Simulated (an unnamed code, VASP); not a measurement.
# One calculation of ZnS, two programs

Contents of INCAR:

```
SYSTEM = ZnS
PREC = Accurate ; ENCUT = 520
EDIFF = 1E-8 ; ISMEAR = -1
SIGMA = 0.02 ; LREAL = .False.
LASPH = .True. ; NELM = 60
ALGO = Normal ; ISIF = 2
LWAVE = .False. ; LCHARG = .False.
GGA = PE ; LEFG = .True.
NBANDS = 26
```

KPOINTS

```
Automatic mesh
0
Gamma
  13 13 7
  0 0 0
```

File POSCAR:

```
ZnS
1.0
    3.8227000000      0.0000000000      0.0000000000
   -1.9113500000      3.3105553110      0.0000000000
    0.0000000000      0.0000000000      6.2607000000
Zn S
2 2
Direct
    0.3333333333      0.6666666667      0.0000000000
    0.6666666667      0.3333333333      0.5000000000
    0.3333333333      0.6666666667      0.3748000000
    0.6666666667      0.3333333333      0.8748000000
```

Input for the unnamed code:

```yaml
crystal:
  lattice:
    - [3.8227, 0.0, 0.0]
    - [-1.91135, 3.310555311, 0.0]
    - [0.0, 0.0, 6.2607]
  atoms:
    - { symbol: Zn, position: [0.3333333333, 0.6666666667, 0.0] }
    - { symbol: Zn, position: [0.6666666667, 0.3333333333, 0.5] }
    - { symbol: S, position: [0.3333333333, 0.6666666667, 0.3748] }
    - { symbol: S, position: [0.6666666667, 0.3333333333, 0.8748] }
kpoints:
  mp_grid: { grid: [13, 13, 7] }
scf:
  occupations: { method: fermi_dirac, width: 0.02 }
hamiltonian:
  xc: pbe
  pseudopotentials: { kind: paw }
output:
  forces: true
  stress: true
  populations: true
  efg:
    quadrupole_moments_barn: { Zn: 0.122, S: -0.0694 }
    contact_densities: true
  write_density: true
  write_potential: true
  elf: true
  volumetric_format: npy
```

Alike in both runs: task electric field gradients; functional PBE; k mesh 13 × 13 × 7; occupations fermi-dirac, width 0.02 eV; no spin polarisation.

|  | VASP | unnamed code |
| --- | --- | --- |
| version | VASP 6.6.1 | unnamed code |
| potentials or method | VASP PAW PBE potentials, release 64 (Zn, S) | plane-wave PAW, scalar-relativistic |
| plane-wave cutoff (eV) | 520 | 420 |
| valence electrons in the cell | 36 | 36 |

The unnamed code gave:

```
gap on the k mesh at the Fermi level (eV)                     : 2.17
pressure (GPa)                                                : 1.4
traceless stress, the component that is largest in VASP (GPa) : 0.09
rms of the force components (eV/Å)                            : 0.003
size of Vzz on the site where it differs most (V/Å²)          : 0.5
```

**Question.** Estimate VASP's values.

**Answer.** gap on the k mesh at the Fermi level (eV): 2.17; pressure (GPa): 1.5; traceless stress, the component that is largest in VASP (GPa): 0.10; rms of the force components (eV/Å): 0.003; size of Vzz on the site where it differs most (V/Å²): 0.6.

Atom by atom the forces differ by 0.000 eV/Å (rms over components). With one functional, cell and mesh, what is left measures potentials, basis and numerics.

How long it took:

- unnamed code: 14 s of wall time on 1 thread of an Intel Xeon 6975P-C (Granite Rapids), started by `dft run input.yaml --threads 1 --pin off --max-ram 3072MiB --backend cpu --events-out ev --progress --plain --runs-dir out`.

Each run was timed once on a shared host, so it is rough. A run may also have computed things that aren't shown. The unnamed code was a development build. These times show the scale of the cost.
